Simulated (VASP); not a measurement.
# Mo4WS8 in VASP: further runs

Mo4WS8 is run at these levels: PBEsol; tasks: single point.

Everything below comes from runs of VASP 6.6.1. Logs are shortened: lines on timing, memory, paths and dates and some standing lists are left out, and cuts for length are marked.

## (1) The cell of the first run

The cell holds a slab with vacuum, 13 atoms: a = 6.360 Å, b = 6.360 Å, c = 16.150 Å, α = 90.00°, β = 90.00°, γ = 120.00°.

## (2) Single point, PBEsol

Contents of INCAR:

```
SYSTEM = Mo4WS8
  PREC = Accurate
  ENCUT = 400
  EDIFF = 1E-6
  ISMEAR = -1
  SIGMA = 0.05
  LREAL = .False.
  LASPH = .True.
  NELM = 120
  ALGO = Normal
  ISIF = 2
  LWAVE = .False.
  LCHARG = .False.
  GGA = PS
  NBANDS = 71
  GGA_COMPAT = .False.
  NELMDL = -8
```

Contents of KPOINTS:

```
regular mesh
0
Gamma
  3 3 1
  0 0 0
```

Contents of POSCAR:

```
Mo4WS8
1.0
    6.3600000000      0.0000000000      0.0000000000
   -3.1800000000      5.5079220000      0.0000000000
    0.0000000000      0.0000000000     16.1500000000
Mo S W
4 8 1
Direct
   -0.0029049061      0.0013033954      0.1628521981
   -0.0403474514      0.4822368581      0.1572930650
    0.4904530145     -0.0064332792      0.1643396904
    0.4905673926      0.5014555399      0.1641156656
    0.3335730679      0.1691763246      0.2595487926
    0.3294008347      0.1668469524      0.0685271207
    0.4536475869      0.7285756770      0.2875273684
    0.3102104255      0.6575438069      0.0713936842
    0.8355461719      0.1591137275      0.2623635913
    0.8128094576      0.1491075945      0.0644890402
    0.8343148159      0.6820167388      0.2621297214
    0.8134335721      0.6689470185      0.0644273684
    0.0656962046      0.5364458683      0.3088252012
```

Potentials or basis: VASP PAW PBE potentials, release 64 (Mo_sv, S, W_sv).

Started as:

```
> cat potpaw_PBE.64/Mo_sv/POTCAR potpaw_PBE.64/S/POTCAR potpaw_PBE.64/W_sv/POTCAR > POTCAR
> mpirun -np 1 vasp_std > vasp.out
```

OUTCAR:

```text
SYSTEM = Mo4WS8
   PREC = Accurate
   ENCUT = 400
   EDIFF = 1E-6
   ISMEAR = -1
   LREAL = .False.
   LASPH = .True.
   NELM = 120
   ISIF = 2
   GGA = PS
   NELMDL = -8

 ion  position               nearest neighbor table
   1  0.997  0.001  0.163-  11 2.38   6 2.38   9 2.38   5 2.42  10 2.43  12 2.43   4 3.16   3 3.16
                             2 3.19   2 3.19   3 3.20   4 3.20
   2  0.960  0.482  0.157-  12 2.37  10 2.37   8 2.38   9 2.47  11 2.48  13 2.52   4 3.05   3 3.05
                             1 3.19   1 3.19   3 3.32   4 3.32
   3  0.490  0.994  0.164-   8 2.38   5 2.39  10 2.40   6 2.41   9 2.47   7 2.54   2 3.05   4 3.13
                             1 3.16   1 3.20   4 3.23   2 3.32
   4  0.491  0.501  0.164-   8 2.38   5 2.39  12 2.40   6 2.40  11 2.47   7 2.54   2 3.05   3 3.13
                             1 3.16   1 3.20   3 3.23   2 3.32
   5  0.334  0.169  0.260-   3 2.39   4 2.39   1 2.42
   6  0.329  0.167  0.069-   1 2.38   4 2.40   3 2.41
   7  0.454  0.729  0.288-  13 2.16   4 2.54   3 2.54  11 2.61   9 2.63
   8  0.310  0.658  0.071-   2 2.38   4 2.38   3 2.38
   9  0.836  0.159  0.262-  13 2.23   1 2.38   2 2.47   3 2.47   7 2.63
  10  0.813  0.149  0.064-   2 2.37   3 2.40   1 2.43
  11  0.834  0.682  0.262-  13 2.23   1 2.38   4 2.47   2 2.48   7 2.61
  12  0.813  0.669  0.064-   2 2.37   4 2.40   1 2.43
  13  0.066  0.536  0.309-   7 2.16   9 2.23  11 2.23   2 2.52

  LATTYP: Found a hexagonal cell.
 ALAT       =     6.3600000000
 C/A-ratio  =     2.5393081761

  Lattice vectors:

 A1 = (   6.3600000000,   0.0000000000,   0.0000000000)
 A2 = (  -3.1800000000,   5.5079220000,   0.0000000000)
 A3 = (   0.0000000000,   0.0000000000,  16.1500000000)

Analysis of symmetry for initial positions (statically):
=====================================================================
 Subroutine PRICEL returns:
 Original cell was already a primitive cell.

 Routine SETGRP: Setting up the symmetry group for a
 hexagonal supercell.

 Subroutine GETGRP returns: Found  1 space group operations
 (whereof  1 operations were pure point group operations)
 out of a pool of 24 trial point group operations.

The static configuration has the point symmetry C_1 .

Analysis of symmetry for dynamics (positions and initial velocities):
=====================================================================
 Subroutine PRICEL returns:
 Original cell was already a primitive cell.

 Routine SETGRP: Setting up the symmetry group for a
 hexagonal supercell.

 Subroutine GETGRP returns: Found  1 space group operations
 (whereof  1 operations were pure point group operations)
 out of a pool of 24 trial point group operations.

The dynamic configuration has the point symmetry C_1 .

 Subroutine INISYM returns: Found  1 space group operations
 (whereof  1 operations are pure point group operations),
 and found     1 'primitive' translations

----------------------------------------------------------------------------------------

                                     Primitive cell

  volume of cell :     565.7407

  direct lattice vectors                    reciprocal lattice vectors
     6.360000000  0.000000000  0.000000000     0.157232704  0.090778337  0.000000000
    -3.180000000  5.507922000  0.000000000     0.000000000  0.181556674  0.000000000
     0.000000000  0.000000000 16.150000000     0.000000000  0.000000000  0.061919505

  length of vectors
     6.360000000  6.360000374 16.150000000     0.181556685  0.181556674  0.061919505

  position of ions in fractional coordinates (direct lattice)
     0.997095094  0.001303395  0.162852198
     0.959652549  0.482236858  0.157293065
     0.490453014  0.993566721  0.164339690
     0.490567393  0.501455540  0.164115666
     0.333573068  0.169176325  0.259548793
     0.329400835  0.166846952  0.068527121
     0.453647587  0.728575677  0.287527368
     0.310210426  0.657543807  0.071393684
     0.835546172  0.159113727  0.262363591
     0.812809458  0.149107595  0.064489040
     0.834314816  0.682016739  0.262129721
     0.813433572  0.668947018  0.064427368
     0.065696205  0.536445868  0.308825201

  ion indices of the primitive-cell ions
   primitive index   ion index
                 1           1
                 2           2
                 3           3
                 4           4
                 5           5
                 6           6
                 7           7
                 8           8
                 9           9
                10          10
                11          11
                12          12
                13          13

----------------------------------------------------------------------------------------

 KPOINTS: regular mesh

Automatic generation of k-mesh.
 Grid dimensions read from file:
 generate k-points for:    3    3    1

 Generating k-lattice:

  Cartesian coordinates                     Fractional coordinates (reciprocal lattice)
     0.052410901  0.030259446  0.000000000     0.333333333  0.000000000  0.000000000
     0.000000000  0.060518891  0.000000000     0.000000000  0.333333333  0.000000000
     0.000000000  0.000000000  0.061919505     0.000000000  0.000000000  1.000000000

  Length of vectors
     0.060518895  0.060518891  0.061919505

  Shift w.r.t. Gamma in fractional coordinates (k-lattice)
     0.000000000  0.000000000  0.000000000

 Subroutine IBZKPT returns following result:
 ===========================================

 Found      5 irreducible k-points:

 Following reciprocal coordinates:
            Coordinates               Weight
  0.000000  0.000000  0.000000      1.000000
  0.333333  0.000000  0.000000      2.000000
  0.000000  0.333333  0.000000      2.000000
 -0.333333  0.333333  0.000000      2.000000
  0.333333  0.333333  0.000000      2.000000
   k-points           NKPTS =      5   k-points in BZ     NKDIM =      5   number of bands    NBANDS=     71
   number of dos      NEDOS =    301   number of ions     NIONS =     13
   total plane-waves  NPLWV = 190512
   dimension x,y,z NGX =    42 NGY =   42 NGZ =  108
   dimension x,y,z NGXF=    84 NGYF=   84 NGZF=  216
   ions per type =               4   8   1
   NGX,Y,Z   is equivalent  to a cutoff of  10.98, 10.98, 11.12 a.u.
   NGXF,Y,Z  is equivalent  to a cutoff of  21.96, 21.96, 22.23 a.u.
 SYSTEM =  Mo4WS8
   PREC   = accura    normal or accurate (medium, high low for compatibility)
   ISTART =      0    job   : 0-new  1-cont  2-samecut
   ICHARG =      2    charge: 1-file 2-atom 10-const
   ISPIN  =      1    spin polarized calculation?
   LNONCOLLINEAR =      F non collinear calculations
   LSORBIT =      F    spin-orbit coupling
   LASPH  =      T    aspherical Exc in radial PAW
   ENCUT  =  400.0 eV  29.40 Ry    5.42 a.u.  10.37 10.37 26.34*2*pi/ulx,y,z
   NELM   =    120;   NELMIN=  2; NELMDL= -8     # of ELM steps
   EDIFF  = 0.1E-05   stopping-criterion for ELM
   LREAL  =      F    real-space projection
   EDIFFG = 0.1E-04   stopping-criterion for IOM
   NSW    =      0    number of steps for IOM
   IBRION =     -1    ionic relax: 0-MD 1-quasi-New 2-CG
   NFREE  =      0    steps in history (QN), initial steepest desc. (CG)
   ISIF   =      2    stress and relaxation
   ISYM   =      2    0-nonsym 1-usesym 2-fastsym
   POTIM  = 0.5000    time-step for ionic-motion
   TEBEG  =    0.0;   TEEND  =   0.0 temperature during run
   PSTRESS=    0.0 pullay stress
   NELECT =     118.0000    total number of electrons
   NUPDOWN=      -1.0000    fix difference up-down
   EMIN   =  10.00;   EMAX   =-10.00  energy-range for DOS
   EFERMI =   0.00;   METHOD = LEGACY
   ISMEAR =    -1;   SIGMA  =   0.05  broadening in eV -4-tet -1-fermi 0-gaus
   EFERMI_NEDOS =   21; number of points for ismear=-14 and -15
   IALGO  =     38    algorithm
   IMIX   =      4    mixing-type and parameters
     AMIX     =   0.40;   BMIX     =  1.00
     AMIX_MAG =   1.60;   BMIX_MAG =  1.00
  volume/ion in A,a.u.               =      43.52       293.68
  Fermi-wavevector in a.u.,A,eV,Ry     =   0.970874  1.834686 12.824811  0.942597
  Thomas-Fermi vector in A             =   2.101045
   LORBIT       =      0    0 simple, 1 ext, 2 COOP (PROOUT), +10 PAW based schemes
   GGA     = PS    functional components
   LHFCALC =     F    Hartree Fock is set to
   AEXX    =    0.0000 exact exchange contribution
   IVDW    =     0    specifies the selected vdW correction
   LEPSILON=     F    determine dielectric tensor
   LRPA    =     F    only Hartree local field effects (RPA)
 non-spin polarized calculation
  energy-cutoff  :      400.00
  volume of cell :      565.74
 maximum number of plane-waves:     10295
 NGX is ok and might be reduce to    42
   NGX = 21   NGY = 21   NGZ = 53

 number of electron     118.0000006 magnetization

 Free energy of the ion-electron system (eV)
  ---------------------------------------------------
  ext. energy  EPLUGINS =         0.00000000
  ---------------------------------------------------
  free energy    TOTEN  =      -100.89667395 eV

  energy without entropy =     -100.85272949  energy(sigma->0) =     -100.87470172

 E-fermi :   0.7358     XC(G=0):  -5.1767

 val. band max:        0.5548172906   @ k =   0.3333   0.0000   0.0000
 cond. band min:       0.8032735357   @ k =   0.3333   0.3333   0.0000
 fundamental gap:      0.2484562451
 Fermi energy:         0.7357928386

 k-point     1 :       0.0000    0.0000    0.0000
  band No.  band energies     occupation
      1     -73.4971      2.00000
      2     -60.9361      2.00000
      3     -60.8925      2.00000
      4     -60.8772      2.00000
      5     -60.6930      2.00000
      6     -38.1506      2.00000
[... 63 lines left out ...]
     70       2.7762      0.00000
     71       3.0743      0.00000
[... 294 lines left out ...]
     70       2.7084      0.00000
     71       2.9316      0.00000

------------------------ aborting loop because EDIFF is reached ----------------------------------------

  FORCE on cell =-STRESS in cart. coord.  units (eV):
  Direction    XX          YY          ZZ          XY          YZ          ZX
  --------------------------------------------------------------------------------------
  -------------------------------------------------------------------------------------
  Total        4.8828432      4.1833651     -0.3976537      0.3943492      0.4394166      0.7610645
  in kB       13.8282091     11.8472874     -1.1261549      1.1167968      1.2444275      2.1553343
  external PRESSURE =       8.1831139 kB  Pullay stress =       0.0000000 kB

 VOLUME and BASIS-vectors are now :
 -----------------------------------------------------------------------------
  energy-cutoff  :      400.00
  volume of cell :      565.74
      direct lattice vectors                 reciprocal lattice vectors
     6.360000000  0.000000000  0.000000000     0.157232704  0.090778337  0.000000000
    -3.180000000  5.507922000  0.000000000     0.000000000  0.181556674  0.000000000
     0.000000000  0.000000000 16.150000000     0.000000000  0.000000000  0.061919505

 POSITION                                       TOTAL-FORCE (eV/Angst)
 -----------------------------------------------------------------------------------
      6.33738      0.00718      2.63006        -0.013469     -0.007107     -0.005794
      4.56988      2.65612      2.54028        -0.072049     -0.039177     -0.050818
     -0.04026      5.47249      2.65409        -0.015039     -0.020867      0.003123
      1.52538      2.76198      2.65047        -0.026437     -0.002253      0.005805
      1.58354      0.93181      4.19171        -0.003993     -0.000903      0.018966
      1.56442      0.91898      1.10671        -0.015461     -0.009316      0.021890
      0.56833      4.01294      4.64357         0.148099      0.091705      0.122043
     -0.11805      3.62170      1.15301        -0.035152     -0.020237      0.011088
      4.80809      0.87639      4.23717         0.006910     -0.023694     -0.004704
      4.69531      0.82127      1.04150        -0.027412     -0.043272     -0.020831
      3.13743      3.75650      4.23340        -0.004930      0.013986     -0.002864
      3.04619      3.68451      1.04050        -0.051198     -0.002713     -0.020782
     -1.28807      2.95470      4.98753         0.110131      0.063846     -0.077122
 -----------------------------------------------------------------------------------
    total drift:                                0.000096     -0.001929     -0.000539

  FREE ENERGIE OF THE ION-ELECTRON SYSTEM (eV)
  ---------------------------------------------------
  free  energy   TOTEN  =      -100.8966739453 eV

  energy  without entropy=     -100.8527294939  energy(sigma->0) =     -100.87470172
```

Wall time 7.5 min (1 thread of Intel Xeon 6975P-C, shared host); peak memory 0.48 GiB.

Results:

- Free energy: -100.8967 eV
- Largest force: 0.213 eV/Å
- Band gap on the k mesh: zero (band 59 reaches 0.82 eV, above the bottom of band 60 at 0.80 eV)

Forces on the atoms (eV/Å):
```
Mo  -0.013 -0.007 -0.006
Mo  -0.072 -0.039 -0.051
Mo  -0.015 -0.021  0.003
Mo  -0.026 -0.002  0.006
S   -0.004 -0.001  0.019
S   -0.015 -0.009  0.022
S    0.148  0.092  0.122
S   -0.035 -0.020  0.011
S    0.007 -0.024 -0.005
S   -0.027 -0.043 -0.021
S   -0.005  0.014 -0.003
S   -0.051 -0.003 -0.021
W    0.110  0.064 -0.077
```

Levels at points of the mesh, in eV from the Fermi level:
| k point | band 57 | band 58 | band 59 | band 60 | band 61 | band 62 |
| --- | --- | --- | --- | --- | --- | --- |
| (0.00, 0.00, 0.00) | -1.24 | -0.25 | 0.08 | 0.21 | 0.65 | 1.16 |

Caveat: the k points lie up to 0.38 Å⁻¹ apart; the PAW data sets were made with another functional, which shifts forces and pressure a little; spin-orbit coupling is left out, which moves the levels of the heavy elements.

## (3) Single point, PBEsol

Contents of INCAR:

```
SYSTEM = Mo4WS8
PREC = Accurate
ENCUT = 400
EDIFF = 1E-6
ISMEAR = -1
SIGMA = 0.05
LREAL = .False.
LASPH = .True.
NELM = 120
ALGO = Normal
ISIF = 2
LWAVE = .False.
LCHARG = .False.
GGA = PS
NBANDS = 71
GGA_COMPAT = .False.
NELMDL = -8
```

KPOINTS is that of step 2.

Contents of POSCAR:

```
Mo4WS8
1.0
    6.3600000000      0.0000000000      0.0000000000
   -3.1800000000      5.5079220000      0.0000000000
    0.0000000000      0.0000000000     16.1500000000
Mo S W
4 8 1
Direct
   -0.0071676693      0.0019813280      0.1599238390
   -0.0278264613      0.4912923603      0.1500791331
    0.4750149212     -0.0036560067      0.1637364706
    0.4751162303      0.4891752280      0.1637628483
    0.3190086246      0.1642663059      0.2602972755
    0.3261580415      0.1683135673      0.0664790712
    0.4997137086      0.7542236437      0.3355475542
    0.3193428672      0.6648115206      0.0674627864
    0.8404292568      0.1788934193      0.2549965944
    0.8037362828      0.1458675341      0.0624331889
    0.8396538467      0.6725369386      0.2548621672
    0.8040081776      0.6686160407      0.0624665635
    0.1306407725      0.5714425513      0.2957850155
```

Potentials or basis: VASP PAW PBE potentials, release 64 (Mo_sv, S, W_sv).

Started as:

```
> cat potpaw_PBE.64/Mo_sv/POTCAR potpaw_PBE.64/S/POTCAR potpaw_PBE.64/W_sv/POTCAR > POTCAR
> mpirun -np 1 vasp_std > vasp.out
```

Run time: 7.8 min. Hardware: 1 thread of Intel Xeon 6975P-C, shared host; peak memory 0.49 GiB.

It converged, with:

| Property | Result |
| --- | --- |
| Free energy | -101.5463 eV |
| Largest force | 0.840 eV/Å |
| Band gap on the k mesh | 0.17 eV, indirect (the least direct gap lies 1.9 meV higher) |

Forces in eV/Å, atoms in the order of the input:
```
Mo  -0.039 -0.025 -0.070
Mo   0.014  0.018 -0.169
Mo  -0.126 -0.023 -0.015
Mo  -0.090 -0.105 -0.014
S   -0.102 -0.050  0.026
S   -0.047 -0.024 -0.035
S    0.199  0.118  0.807
S    0.014  0.009 -0.073
S   -0.060  0.048 -0.108
S   -0.064 -0.046 -0.039
S    0.043 -0.080 -0.107
S   -0.076 -0.032 -0.037
W    0.333  0.190 -0.167
```

Levels at points of the mesh, in eV from the valence-band top:
```csv
k point,band 57,band 58,band 59,band 60,band 61,band 62
"(0.00, 0.00, 0.00)",-1.02,-0.04,-0.01,0.48,0.81,1.23
```

Caveat: the PAW data sets were made with another functional, which shifts forces and pressure a little; spin-orbit coupling is left out, which moves the levels of the heavy elements.
